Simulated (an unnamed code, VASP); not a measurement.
# One calculation of WS2, two programs

```
W S
1.0
     3.16995    0.00000    0.00000
    -1.58497    2.74525    0.00000
     0.00000    0.00000   12.11634
W S
2 4
Direct
  0.33333 0.66667 0.25000
  0.66667 0.33333 0.75000
  0.66667 0.33333 0.37864
  0.66667 0.33333 0.12136
  0.33333 0.66667 0.87864
  0.33333 0.66667 0.62136
```

Change from the starting cell: uniaxial_z strain -3.0%.

Alike in both runs: task single point; functional r2SCAN; k mesh 12 × 12 × 2; occupations fermi-dirac, width 0.02 eV; non-collinear spin, spin-orbit coupling.

|  | VASP | unnamed code |
| --- | --- | --- |
| version | VASP 6.6.1 | unnamed code |
| potentials or method | VASP PAW PBE potentials, release 64 (W_sv, S) | plane waves, PAW |
| plane-wave cutoff (eV) | 550 | 500 |
| valence electrons in the cell | 52 | 52 |

VASP gave:

```
pressure (GPa)                                                : 2.7
traceless stress, the component that is largest in VASP (GPa) : 0.80
rms of the force components (eV/Å)                            : 0.003
```

**Question.** Which values does the unnamed code return?

**Answer.** Pressure (GPa): 2.2; traceless stress, the component that is largest in VASP (GPa): 0.94; rms of the force components (eV/Å): 0.027.

VASP's potentials were made for PBE, not for r2SCAN. Atom by atom the forces differ by 0.025 eV/Å (rms over components). With one functional, cell and mesh, what is left measures potentials, basis and numerics.

Run times:

- unnamed code: 9.9 s of wall time on 1 NVIDIA H100 GPU, with 2 threads of an AMD EPYC 7R13 (Zen 3).

Each run was timed once on a host shared with other jobs, which can slow it. A time includes anything else that the run computed. The unnamed code was a development build. These times show the scale of the cost.
